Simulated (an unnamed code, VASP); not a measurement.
**One calculation of MnF2, two programs**

INCAR

```
SYSTEM = MnF2
PREC     = Accurate       ! precision mode
ENCUT    = 520            ! plane-wave cutoff, eV
EDIFF    = 1E-6           ! SCF threshold, eV
ISMEAR   = 0              ! smearing method
SIGMA    = 0.02           ! smearing width, eV
LREAL    = .FALSE.        ! projectors in reciprocal space
LASPH    = .TRUE.         ! aspherical terms in the spheres
NELM     = 150            ! most SCF steps
ALGO     = Normal         ! electronic algorithm
ISIF     = 2              ! what is computed and relaxed
LWAVE    = .FALSE.        ! write WAVECAR
LCHARG   = .FALSE.        ! write CHGCAR
ISPIN    = 2              ! spin polarisation
MAGMOM   = 4.61 4.61 0 0 0 0 ! initial moments
LORBIT   = 11             ! projections on sites
LMAXMIX  = 4              ! l up to which the mixer works
LDAU     = .TRUE.         ! DFT+U
LDAUTYPE = 2            
LDAUL    = 2 -1           ! shell
LDAUU    = 3.9 0          ! U, eV
LDAUJ    = 0 0          
LDAUPRINT= 1            
GGA      = PE             ! functional
NBANDS   = 40             ! bands
```

File KPOINTS:

```
Automatic mesh
0
G
  6 6 8
  0 0 0
```

The input POSCAR:

```
MnF2
1.0
    4.7824954712      0.0000000000      0.0000000000
    0.0000000000      4.7824954712      0.0000000000
    0.0000000000      0.0000000000      3.3100883995
Mn F
2 4
Direct
    0.5000000000      0.5000000000      0.5000000000
    0.0000000000      0.0000000000      0.0000000000
    0.6950735602      0.6950735602      0.0000000000
    0.8049264398      0.1950735602      0.5000000000
    0.3049264398      0.3049264398      0.0000000000
    0.1950735602      0.8049264398      0.5000000000
```

Input for the unnamed code:

```yaml
crystal:
  lattice:
    - [4.7824954712, 0.0, 0.0]
    - [0.0, 4.7824954712, 0.0]
    - [0.0, 0.0, 3.3100883995]
  atoms:
    - { symbol: Mn, position: [0.5, 0.5, 0.5], spin: 4.61 }
    - { symbol: Mn, position: [0.0, 0.0, 0.0], spin: 4.61 }
    - { symbol: F, position: [0.6950735602, 0.6950735602, 0.0] }
    - { symbol: F, position: [0.8049264398, 0.1950735602, 0.5] }
    - { symbol: F, position: [0.3049264398, 0.3049264398, 0.0] }
    - { symbol: F, position: [0.1950735602, 0.8049264398, 0.5] }
basis:
  ecutwfc: 420
kpoints:
  mp_grid: { grid: [6, 6, 8] }
  band_path: { path: [VBM, CBM], npoints: 2 }
hamiltonian:
  xc: pbe
  hubbard: { sites: [{ species: Mn, l: d, u_eff: 3.9 }] }
scf:
  occupations: { method: gaussian, width: 0.02 }
output:
  forces: true
  stress: true
  eigenvalues: true
  populations: true
magnetization:
  spin_polarized: true
checkpoint:
  read: start.run
  write: ck
  compress: false
  write_wavefunctions: false
  write_every: 100000
```

Alike in both runs: task single point; functional PBE; k mesh 6 × 6 × 8; occupations gaussian, width 0.02 eV; collinear spin; Hubbard terms Mn d U = 3.9 eV.

|  | VASP | unnamed code |
| --- | --- | --- |
| version | VASP 6.6.1 | unnamed code |
| potentials or method | VASP PAW PBE potentials, release 64 (Mn_pv, F) | scalar-relativistic, plane waves, PAW |
| plane-wave cutoff (eV) | 520 | 420 |
| valence electrons in the cell | 54 | 58 |

The unnamed code gave:

```
gap on the k mesh at the Fermi level (eV)                     : 2.36
least direct gap on the mesh (eV)                             : 2.36
pressure (GPa)                                                : 10.0
traceless stress, the component that is largest in VASP (GPa) : 0.01
net moment per atom (μB)                                      : 1.67
size of the moment on the site where the two differ most (μB) : 4.19
```

Q: What did VASP give for the same quantities?

A: gap on the k mesh at the Fermi level (eV): 2.33; least direct gap on the mesh (eV): 2.33; pressure (GPa): 9.0; traceless stress, the component that is largest in VASP (GPa): -0.24; net moment per atom (μB): 1.67; size of the moment on the site where the two differ most (μB): 4.68.

Site moments also hang on the region over which each program counts them. The programs project onto different local orbitals, so the same U acts differently, and such runs can settle in different states. VASP's potentials hold 54 valence electrons a cell and the unnamed code's 58, so a difference there can come from the potentials and not from the codes. The unnamed code's warnings: saved state not lowest, stability check not made.

Time and hardware:

|  | unnamed code | VASP |
| --- | --- | --- |
| wall time | 31 s | not given |
| run on | 1 thread | 1 core |
| processor | Arm Neoverse V2 | Intel Xeon 8481C |
| launch command | `dft run input.yaml --threads 1 --pin off --max-ram 2560MiB --backend cpu --events-out ev --progress --plain --runs-dir out` | `mpirun -np 1 vasp_std > vasp.out` |

Each run was timed once on a shared host, so it is rough. A run may also have computed things that aren't shown. The unnamed code was a development build. These times show the scale of the cost.
